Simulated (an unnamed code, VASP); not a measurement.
CuAu: VASP beside the unnamed code

File INCAR:

```
  PREC = Accurate
  ENCUT = 610
  EDIFF = 1E-8
  ISMEAR = -1
  SIGMA = 0.05
  LREAL = False
  LASPH = True
  NELM = 120
  ALGO = Normal
  ISIF = 2
  LWAVE = False
  LCHARG = False
  GGA = PS
  LEFG = True
  NBANDS = 26
  GGA_COMPAT = False
```

The input KPOINTS:

```
regular mesh
0
Gamma
  13 13 10
```

Contents of POSCAR:

```
CuAu
1.0
    2.8093023939      0.0000000000      0.0000000000
    0.0000000000      2.8093023939      0.0000000000
    0.0000000000      0.0000000000      3.6821927806
Cu Au
1 1
Direct
    0.5000000000      0.5000000000      0.5000000000
    0.0000000000      0.0000000000      0.0000000000
```

Input for the unnamed code:

```yaml
crystal:
  lattice:
    - [2.8093023939, 0.0, 0.0]
    - [0.0, 2.8093023939, 0.0]
    - [0.0, 0.0, 3.6821927806]
  atoms:
    - { symbol: Cu, position: [0.5, 0.5, 0.5] }
    - { symbol: Au, position: [0.0, 0.0, 0.0] }
kpoints:
  mp_grid: { grid: [13, 13, 10] }
scf:
  occupations: { method: fermi_dirac, width: 0.05 }
hamiltonian:
  xc: pbesol
  pseudopotentials: { kind: paw }
output:
  forces: true
  stress: true
  eigenvalues: true
  efg: { contact_densities: true }
  write_density: true
  write_potential: true
  elf: true
  volumetric_format: npy
```

Change from the starting cell: volume scaled by 1.01, PAW files.

Alike in both runs: task electric field gradients; functional PBEsol; k mesh 13 × 13 × 10; occupations fermi-dirac, width 0.05 eV; no spin polarisation.

|  | VASP | unnamed code |
| --- | --- | --- |
| version | VASP 6.6.1 | unnamed code |
| potentials or method | VASP PAW PBE potentials, release 64 (Cu_sv_GW, Au_sv_GW) | PAW with the unnamed code's default frozen-core files, scalar-relativistic |
| plane-wave cutoff (eV) | 610 | 420 |
| valence electrons in the cell | 38 | 38 |

```tsv
	VASP	unnamed code	unnamed code less VASP
size of Vzz on the site where it differs most (V/Å²)	63.7	50.7	-12.92
```

VASP's potentials were made for PBE, not for PBEsol.

Spin-orbit coupling is off throughout.

Time and hardware:

|  | VASP | unnamed code |
| --- | --- | --- |
| wall time | not given | 12 s |
| run on | 1 core | 1 thread |
| processor | Intel Xeon 6975P-C (Granite Rapids) | Intel Xeon Platinum 8488C (Sapphire Rapids) |
| launch command | `mpirun -np 1 vasp_std > vasp.out` | `dft run input.yaml --threads 1 --pin off --max-ram 3072MiB --backend cpu --events-out ev --progress --plain --runs-dir out` |

Each time is that of a single run on a host shared with other jobs, which can slow it. A time includes anything else that the run computed. The unnamed code was a development build. These times show the scale of the cost.
